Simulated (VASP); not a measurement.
**ZrSe2: single point with PBE+D3(BJ)**

The system is ZrSe2, a slab with vacuum.

```
Zr Se
1.0
     3.66422    0.00000    0.00000
    -1.83211    3.17331    0.00000
     0.00000    0.00000   32.00000
Zr Se
1 2
Direct
  0.00000 0.00000 0.50000
  0.33333 0.66667 0.55291
  0.33333 0.66667 0.44709
```

```yaml
Program: VASP 6.6.1
Task: single point
Functional: PBE
Dispersion: D3(BJ)
Potentials_or_basis: VASP PAW PBE potentials, release 64 (Zr_sv, Se)
Cutoff: 400 eV
k_mesh: 9 × 9 × 1
Occupations: gaussian, width 0.02 eV
Spin: no spin polarisation
Dipole_correction: yes
Further_INCAR_settings: ALGO = Normal; EDIFF = 1e-06; NBANDS = 19; NELMDL = -8
```

The largest force is 0.019 eV/Å and the band gap on the k mesh is 0.81 eV, indirect (least direct gap 1.14 eV). The dispersion energy per atom is -0.280 eV.

Forces on the atoms (eV/Å):
```
Zr   0.000  0.000  0.000
Se   0.000  0.000  0.019
Se   0.000  0.000 -0.019
```

Levels at points of the mesh, in eV from the valence-band top:
```tsv
k point	band 8	band 9	band 10	band 11	band 12	band 13	band 14	band 15	band 16	band 17
(0.00, 0.00, 0.00)	-1.13	-1.13	-0.44	-0.22	-0.22	1.99	3.66	3.66	3.76	3.76
```

Wall time 38 s on 1 thread of Intel(R) Xeon(R) 6975P-C (Granite Rapids), on a shared host, peak memory 0.37 GiB.
